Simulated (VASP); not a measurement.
Input of a VASP 6.6.1 run:

File INCAR:

```
PREC = Accurate
ENCUT = 520
EDIFF = 1E-7
ISMEAR = 0
SIGMA = 0.05
LREAL = False
LASPH = True
NELM = 150
ALGO = Normal
ISIF = 2
LWAVE = False
LCHARG = False
ISPIN = 2
MAGMOM = 5.03 0 0
LORBIT = 11
LMAXMIX = 6
GGA = PS
NBANDS = 25
```

The input KPOINTS:

```
Automatic mesh
0
Gamma
  10 10 4
```

The input POSCAR:

```
CmN2
1.0
    3.4400278776      0.0000000000      0.0000000000
   -1.7200139388      2.9791515317      0.0000000000
    0.0000000000      0.0000000000      7.3788719990
Cm N
1 2
Direct
    0.0000000000      0.0000000000      0.0000000000
    0.3333333333      0.6666666667      0.1150128556
    0.6666666667      0.3333333333      0.8849871444
```

Potentials or basis: VASP PAW PBE potentials, release 64 (Cm, N).

Launch:

```console
$ cat potpaw_PBE.64/Cm/POTCAR potpaw_PBE.64/N/POTCAR > POTCAR
$ mpirun -np 1 vasp_std > vasp.out
```

Predict the pressure.

-0.2 GPa.

What does it give for the band gap on the k mesh?

0.28 eV (least direct gap 0.35 eV).

Predict the largest force.

0.018 eV/Å.

Estimate the net moment.

4.00 μB per cell.

Stress tensor (GPa, compression positive):
```
-0.22  0.00  0.00
 0.00 -0.22  0.00
 0.00  0.00 -0.06
```

Caveat: the magnetic or orbital state may not be the lowest; the PAW data sets were made with another functional, which shifts forces and pressure a little; spin-orbit coupling is left out, which moves the levels of the heavy elements. A k mesh can miss the band edges.

Cost: the PBEsol single point behind this (3 atoms in its input) took 4.3 min (wall time) on one MPI rank of Intel Xeon Platinum 8488C (Sapphire Rapids). The host was shared with other jobs, which can slow a run.
